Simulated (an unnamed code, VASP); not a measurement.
# Two plane-wave programs on BP

The input INCAR:

```
SYSTEM = BP
PREC = Accurate
ENCUT = 520
EDIFF = 1E-6
ISMEAR = -1
SIGMA = 0.05
LREAL = .FALSE.
LASPH = .TRUE.
NELM = 60
ALGO = Normal
ISIF = 2
LWAVE = .FALSE.
LCHARG = .TRUE.
GGA = PS
LELF = .TRUE.
LVHAR = .TRUE.
NBANDS = 11
```

Contents of KPOINTS:

```
Automatic mesh
0
G
  10 10 10
  0 0 0
```

The input POSCAR:

```
BP
1.0
    0.0000000000      2.2690000000      2.2690000000
    2.2690000000      0.0000000000      2.2690000000
    2.2690000000      2.2690000000      0.0000000000
P B
1 1
Direct
    0.7546500000      0.7555510000      0.7433890000
   -0.0097010000      0.0090470000     -0.0024710000
```

The input input.yaml:

```yaml
crystal:
  lattice:
    - [0.0, 2.269, 2.269]
    - [2.269, 0.0, 2.269]
    - [2.269, 2.269, 0.0]
  atoms:
    - { symbol: P, position: [0.75465, 0.755551, 0.743389] }
    - { symbol: B, position: [-0.009701, 0.009047, -0.002471] }
hamiltonian:
  xc: pbesol
  pseudopotentials: { kind: paw }
kpoints:
  mp_grid: { grid: [10, 10, 10] }
scf:
  occupations: { method: fermi_dirac, width: 0.05 }
output:
  forces: true
  stress: true
  eigenvalues: true
  write_density: true
  write_potential: true
  elf: true
  volumetric_format: npy
```

Change from the starting cell: atoms moved at random, drawn with an rms of 0.05 Å.

Alike in both runs: task single point; functional PBEsol; k mesh 10 × 10 × 10; occupations fermi-dirac, width 0.05 eV; no spin polarisation.

|  | VASP | unnamed code |
| --- | --- | --- |
| version | VASP 6.6.1 | unnamed code |
| potentials or method | VASP PAW PBE potentials, release 64 (P, B) | unnamed-code PAW |
| plane-wave cutoff (eV) | 520 | 420 |
| valence electrons in the cell | 8 | 8 |

```tsv
	VASP	unnamed code	unnamed code less VASP
gap on the k mesh at the Fermi level (eV)	0.79	0.79	+0.003
least direct gap on the mesh (eV)	2.80	2.80	+0.006
pressure (GPa)	-1.7	-1.8	-0.10
traceless stress, the component that is largest in VASP (GPa)	1.19	1.19	-0.004
rms of the force components (eV/Å)	0.390	0.390	+0.0004
```

VASP's potentials were made for PBE, not for PBEsol. Atom by atom the forces differ by 0.000 eV/Å (rms over components).

Cost of the runs:

|  | VASP | unnamed code |
| --- | --- | --- |
| wall time | not given | 9.7 s |
| run on | 1 core | 1 thread |
| processor | AMD EPYC 7R13 (Zen 3) | Intel Xeon at 2.3 GHz |
| launch command | `mpirun -np 1 vasp_std > vasp.out` | `dft run input.yaml --threads 1 --pin off --max-ram 3584MiB --backend cpu --events-out ev --progress --plain --runs-dir out` |

Each time is that of a single run on a host shared with other jobs, which can slow it. A run may also have computed things that aren't shown. The unnamed code was a development build.
